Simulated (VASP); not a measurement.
# HfO2 (R-3m) in VASP: single point with HSE06

Aim: the single point of HfO2 with HSE06.

All numbers are computed with VASP 6.6.1; they aren't measurements. Logs are shortened: lines on timing, memory, paths and dates and some standing lists are left out, and cuts for length are marked.

### 1 The cell of the first run

Symmetry: R-3m, No. 166, trigonal system. The conventional cell has a = 3.577 Å, b = 3.577 Å, c = 8.499 Å, α = 90.00°, β = 90.00°, γ = 120.00°. Hf (site symmetry -3m) has 8 O at 2.14 to 2.18 Å within 2.8 Å. O (site symmetry 3m) has 4 Hf at 2.14 to 2.18 Å and 6 O at 2.49 to 2.52 Å within 2.8 Å.

### 2 Single point, HSE06 (strain along [111] -3.0%)

Contents of POSCAR:

```
HfO2
1.0
   -0.0505836464      2.4785986728      2.4785986728
    2.4785986728     -0.0505836464      2.4785986728
    2.4785986728      2.4785986728     -0.0505836464
Hf O
1 2
Direct
    0.0000000000      0.0000000000      0.0000000000
    0.2518285308      0.2518285308      0.2518285308
    0.7481714692      0.7481714692      0.7481714692
```

Contents of INCAR.step1:

```
SYSTEM = HfO2
PREC = Accurate
ENCUT = 520
EDIFF = 1E-5
ISMEAR = 0
SIGMA = 0.01
LREAL = .FALSE.
LASPH = .TRUE.
NELM = 100
ALGO = Normal
ISIF = 2
LWAVE = .TRUE.
NBANDS = 18
GGA = PE
KPAR = 4
```

Contents of INCAR.step2:

```
SYSTEM = HfO2
PREC = Accurate
ENCUT = 520
EDIFF = 1E-6
ISMEAR = 0
SIGMA = 0.01
LREAL = .FALSE.
LASPH = .TRUE.
NELM = 100
ALGO = Normal
ISIF = 2
LWAVE = .FALSE.
LCHARG = .TRUE.
GGA = PE
LHFCALC = .TRUE.
HFSCREEN = 0.2079
PRECFOCK = Normal
LVHAR = .TRUE.
NBANDS = 18
ISTART = 1
KPAR = 4
```

Contents of KPOINTS:

```
regular mesh
0
G
  6 6 6
  0 0 0
```

Potentials or basis: VASP PAW PBE potentials, release 64 (Hf_pv, O).

Command:

```
$ cat potpaw_PBE.64/Hf_pv/POTCAR potpaw_PBE.64/O/POTCAR > POTCAR
$ cp INCAR.step1 INCAR
$ mpirun -np 4 vasp_std > vasp.out
$ cp INCAR.step2 INCAR
$ mpirun -np 4 vasp_std > vasp.out
```

OUTCAR:

```text
SYSTEM = HfO2
   PREC = Accurate
   ENCUT = 520
   EDIFF = 1E-6
   ISMEAR = 0
   LREAL = .FALSE.
   LASPH = .TRUE.
   NELM = 100
   ISIF = 2
   GGA = PE
   LHFCALC = .TRUE.
   HFSCREEN = 0.2079
   PRECFOCK = Normal
   ISTART = 1

 ion  position               nearest neighbor table
   1  0.000  0.000  0.000-   2 2.14   3 2.14   3 2.18   3 2.18   3 2.18   2 2.18   2 2.18   2 2.18

   2  0.252  0.252  0.252-   1 2.14   1 2.18   1 2.18   1 2.18
   3  0.748  0.748  0.748-   1 2.14   1 2.18   1 2.18   1 2.18

  LATTYP: Found a trigonal (rhomboedric) cell.
 ALAT       =     3.5056328197
 COS(alpha) =     0.4794919842

  Lattice vectors:

 A1 = (  -0.0505836464,   2.4785986728,   2.4785986728)
 A2 = (   2.4785986728,  -0.0505836464,   2.4785986728)
 A3 = (   2.4785986728,   2.4785986728,  -0.0505836464)

Analysis of symmetry for initial positions (statically):
=====================================================================
 Subroutine PRICEL returns:
 Original cell was already a primitive cell.

 Routine SETGRP: Setting up the symmetry group for a
 trigonal (rhombohedral) supercell.

 Subroutine GETGRP returns: Found 12 space group operations
 (whereof 12 operations were pure point group operations)
 out of a pool of 12 trial point group operations.

The static configuration has the point symmetry D_3d.

Analysis of symmetry for dynamics (positions and initial velocities):
=====================================================================
 Subroutine PRICEL returns:
 Original cell was already a primitive cell.

 Routine SETGRP: Setting up the symmetry group for a
 trigonal (rhombohedral) supercell.

 Subroutine GETGRP returns: Found 12 space group operations
 (whereof 12 operations were pure point group operations)
 out of a pool of 12 trial point group operations.

The dynamic configuration has the point symmetry D_3d.

 Subroutine INISYM returns: Found 12 space group operations
 (whereof 12 operations are pure point group operations),
 and found     1 'primitive' translations

----------------------------------------------------------------------------------------

                                     Primitive cell

  volume of cell :      31.3864

  direct lattice vectors                    reciprocal lattice vectors
    -0.050583646  2.478598673  2.478598673    -0.195654286  0.199730417  0.199730417
     2.478598673 -0.050583646  2.478598673     0.199730417 -0.195654286  0.199730417
     2.478598673  2.478598673 -0.050583646     0.199730417  0.199730417 -0.195654286

  length of vectors
     3.505632820  3.505632820  3.505632820     0.343605993  0.343605993  0.343605993

  position of ions in fractional coordinates (direct lattice)
     0.000000000  0.000000000  0.000000000
     0.251828531  0.251828531  0.251828531
     0.748171469  0.748171469  0.748171469

  ion indices of the primitive-cell ions
   primitive index   ion index
                 1           1
                 2           2
                 3           3

----------------------------------------------------------------------------------------

 KPOINTS: regular mesh

Automatic generation of k-mesh.
 Grid dimensions read from file:
 generate k-points for:    6    6    6

 Generating k-lattice:

  Cartesian coordinates                     Fractional coordinates (reciprocal lattice)
    -0.032609048  0.033288403  0.033288403     0.166666667  0.000000000 -0.000000000
     0.033288403 -0.032609048  0.033288403     0.000000000  0.166666667 -0.000000000
     0.033288403  0.033288403 -0.032609048     0.000000000  0.000000000  0.166666667

  Length of vectors
     0.057267666  0.057267666  0.057267666

  Shift w.r.t. Gamma in fractional coordinates (k-lattice)
     0.000000000  0.000000000  0.000000000

 Subroutine IBZKPT returns following result:
 ===========================================

 Found     32 irreducible k-points:

 Following reciprocal coordinates:
            Coordinates               Weight
  0.000000  0.000000  0.000000      1.000000
  0.166667  0.000000  0.000000      6.000000
  0.333333  0.000000  0.000000      6.000000
  0.500000  0.000000  0.000000      3.000000
  0.166667  0.166667  0.000000      6.000000
  0.333333  0.166667  0.000000     12.000000
[... 16 lines left out ...]
  0.500000  0.500000  0.166667      6.000000
 -0.333333  0.500000  0.166667     12.000000
 [... further k-points ...]
   k-points           NKPTS =     32   k-points in BZ     NKDIM =    216   number of bands    NBANDS=     18
   number of dos      NEDOS =    301   number of ions     NIONS =      3
   total plane-waves  NPLWV =  21952
   dimension x,y,z NGX =    28 NGY =   28 NGZ =   28
   dimension x,y,z NGXF=    56 NGYF=   56 NGZF=   56
   ions per type =               1   2
   NGX,Y,Z   is equivalent  to a cutoff of  13.28, 13.28, 13.28 a.u.
   NGXF,Y,Z  is equivalent  to a cutoff of  26.56, 26.56, 26.56 a.u.
 SYSTEM =  HfO2
   PREC   = accura    normal or accurate (medium, high low for compatibility)
   ISTART =      1    job   : 0-new  1-cont  2-samecut
   ICHARG =      0    charge: 1-file 2-atom 10-const
   ISPIN  =      1    spin polarized calculation?
   LNONCOLLINEAR =      F non collinear calculations
   LSORBIT =      F    spin-orbit coupling
   LASPH  =      T    aspherical Exc in radial PAW
   ENCUT  =  520.0 eV  38.22 Ry    6.18 a.u.   6.52  6.52  6.52*2*pi/ulx,y,z
   NELM   =    100;   NELMIN=  2; NELMDL=  0     # of ELM steps
   EDIFF  = 0.1E-05   stopping-criterion for ELM
   LREAL  =      F    real-space projection
   EDIFFG = 0.1E-04   stopping-criterion for IOM
   NSW    =      0    number of steps for IOM
   IBRION =     -1    ionic relax: 0-MD 1-quasi-New 2-CG
   NFREE  =      0    steps in history (QN), initial steepest desc. (CG)
   ISIF   =      2    stress and relaxation
   ISYM   =      3    0-nonsym 1-usesym 2-fastsym
   POTIM  = 0.5000    time-step for ionic-motion
   TEBEG  =    0.0;   TEEND  =   0.0 temperature during run
   PSTRESS=    0.0 pullay stress
   NELECT =      22.0000    total number of electrons
   NUPDOWN=      -1.0000    fix difference up-down
   EMIN   =  10.00;   EMAX   =-10.00  energy-range for DOS
   EFERMI =   0.00;   METHOD = LEGACY
   ISMEAR =     0;   SIGMA  =   0.01  broadening in eV -4-tet -1-fermi 0-gaus
   EFERMI_NEDOS =   21; number of points for ismear=-14 and -15
   IALGO  =     38    algorithm
   IMIX   =      1    mixing-type and parameters
     AMIX     =   0.40;   BMIX     =  1.00
     AMIX_MAG =   1.60;   BMIX_MAG =  1.00
  volume/ion in A,a.u.               =      10.46        70.60
  Fermi-wavevector in a.u.,A,eV,Ry     =   1.454236  2.748108 28.773649  2.114804
  Thomas-Fermi vector in A             =   2.571410
   LORBIT       =      0    0 simple, 1 ext, 2 COOP (PROOUT), +10 PAW based schemes
   GGA     = PE    functional components
   LHFCALC =     T    Hartree Fock is set to
   PRECFOCK=normal    Normal, Fast or Accurate (Low or Medium for compatibility)
   ENCUT4O =  -1.0   cutoff for four orbital integrals eV
   NKREDX  =     1    reduce k-point grid by
   NKREDY  =     1    reduce k-point grid by
   NKREDZ  =     1    reduce k-point grid by
   AEXX    =    0.2500 exact exchange contribution
   HFSCREEN=    0.2079 screening length (either q_TF or 0.3 A-1)
   HFSCREENC=   0.2079 screening length for correlation (either q_TF or 0.3 A-1)
   ENCUTFOCK=  -1.0 apply spherical cutoff to Coloumb kernel
   IVDW    =     0    specifies the selected vdW correction
   LEPSILON=     F    determine dielectric tensor
   LRPA    =     F    only Hartree local field effects (RPA)
 non-spin polarized calculation
 Gauss-broadening in eV      SIGMA  =   0.01
  energy-cutoff  :      520.00
  volume of cell :       31.39
 maximum number of plane-waves:       881
 NGX is ok and might be reduce to    28
  NGX = 20; NGY = 20; NGZ = 20

 number of electron      21.9999997 magnetization

 Free energy of the ion-electron system (eV)
  ---------------------------------------------------
  ext. energy  EPLUGINS =         0.00000000
  ---------------------------------------------------
  free energy    TOTEN  =       -36.25659157 eV

  energy without entropy =      -36.25659157  energy(sigma->0) =      -36.25659157

 E-fermi :   3.7051     XC(G=0):  -9.8551

 val. band max:        3.5443326388   @ k =   0.5000   0.5000   0.0000
 cond. band min:       9.0090069412   @ k =   0.5000   0.5000   0.0000
 fundamental gap:      5.4646743024
 Fermi energy:         3.7050876220

 k-point     1 :       0.0000    0.0000    0.0000
  band No.  band energies     occupation
      1     -27.4679      2.00000
      2     -27.4679      2.00000
      3     -27.4661      2.00000
      4     -17.1489      2.00000
      5     -13.7477      2.00000
      6      -2.5241      2.00000
[... 10 lines left out ...]
     17      16.5271      0.00000
     18      19.3844      0.00000

 k-point     2 :       0.1667    0.0000    0.0000
  band No.  band energies     occupation
      1     -27.6312      2.00000
      2     -27.4842      2.00000
      3     -27.4836      2.00000
      4     -16.7311      2.00000
      5     -14.0614      2.00000
      6      -2.2251      2.00000
[... 10 lines left out ...]
     17      15.9943      0.00000
     18      19.0897      0.00000

 k-point     3 :       0.3333    0.0000    0.0000
  band No.  band energies     occupation
      1     -27.9335      2.00000
      2     -27.5196      2.00000
      3     -27.5149      2.00000
      4     -15.9906      2.00000
      5     -14.4641      2.00000
      6      -1.5857      2.00000
[... 10 lines left out ...]
     17      15.4326      0.00000
     18      18.0626      0.00000

 k-point     4 :       0.5000    0.0000    0.0000
  band No.  band energies     occupation
      1     -28.0742      2.00000
      2     -27.5372      2.00000
      3     -27.5304      2.00000
      4     -15.7809      2.00000
      5     -14.4423      2.00000
      6      -1.3058      2.00000
[... 375 lines left out ...]
      4     -15.2716      2.00000
      5     -14.8363      2.00000
      6      -1.9532      2.00000
[... 10 lines left out ...]
     17      16.6282      0.00000
     18      19.3863      0.00000

 k-point    23 :       0.5000    0.5000    0.1667
  band No.  band energies     occupation
      1     -28.0529      2.00000
      2     -27.6862      2.00000
      3     -27.6245      2.00000
      4     -15.1484      2.00000
      5     -14.7516      2.00000
      6      -2.9978      2.00000
[... 10 lines left out ...]
     17      17.5120      0.00000
     18      19.3832      0.00000

 k-point    24 :      -0.3333    0.5000    0.1667
  band No.  band energies     occupation
      1     -28.0075      2.00000
      2     -27.7641      2.00000
      3     -27.6438      2.00000
      4     -15.0666      2.00000
      5     -14.7195      2.00000
      6      -2.9766      2.00000
[... 10 lines left out ...]
     17      18.7618      0.00000
     18      19.3832      0.00000

 [... further k-points ...]

------------------------ aborting loop because EDIFF is reached ----------------------------------------

  FORCE on cell =-STRESS in cart. coord.  units (eV):
  Direction    XX          YY          ZZ          XY          YZ          ZX
  --------------------------------------------------------------------------------------
  -------------------------------------------------------------------------------------
  Total        0.6177528      0.6177528      0.6177528      0.3185908      0.3185908      0.3185908
  in kB       31.5342983     31.5342983     31.5342983     16.2630388     16.2630388     16.2630388
  external PRESSURE =      31.5342983 kB  Pullay stress =       0.0000000 kB

 VOLUME and BASIS-vectors are now :
 -----------------------------------------------------------------------------
  energy-cutoff  :      520.00
  volume of cell :       31.39
      direct lattice vectors                 reciprocal lattice vectors
    -0.050583646  2.478598673  2.478598673    -0.195654286  0.199730417  0.199730417
     2.478598673 -0.050583646  2.478598673     0.199730417 -0.195654286  0.199730417
     2.478598673  2.478598673 -0.050583646     0.199730417  0.199730417 -0.195654286

 POSITION                                       TOTAL-FORCE (eV/Angst)
 -----------------------------------------------------------------------------------
      0.00000      0.00000      0.00000         0.000000     -0.000000     -0.000000
      1.23563      1.23563      1.23563        -0.017686     -0.017686     -0.017686
      3.67099      3.67099      3.67099         0.017686      0.017686      0.017686
 -----------------------------------------------------------------------------------
    total drift:                               -0.000000      0.000000      0.000000

  FREE ENERGIE OF THE ION-ELECTRON SYSTEM (eV)
  ---------------------------------------------------
  free  energy   TOTEN  =       -36.2565915716 eV

  energy  without entropy=      -36.2565915716  energy(sigma->0) =      -36.25659157
```

It took 43 min on 4 MPI ranks of AMD EPYC 9755, shared host; peak memory 0.25 GiB.

Results:

| Property | Result |
| --- | --- |
| Free energy | -36.2566 eV |
| Pressure | 3.2 GPa |
| Largest force | 0.031 eV/Å |
| Band gap on the k mesh | 5.46 eV |

Forces on the atoms (eV/Å):
```
Hf   0.000  0.000  0.000
O   -0.018 -0.018 -0.018
O    0.018  0.018  0.018
```

Stress tensor (GPa, compression positive):
```
3.15 1.63 1.63
1.63 3.15 1.63
1.63 1.63 3.15
```

Caveat: the cell differs from its parent crystal (strain along [111] -3.0%); the cell stands under pressure; the PAW data sets were made with another functional, which shifts forces and pressure a little; spin-orbit coupling is left out, which moves the levels of the heavy elements. A k mesh can miss the band edges.
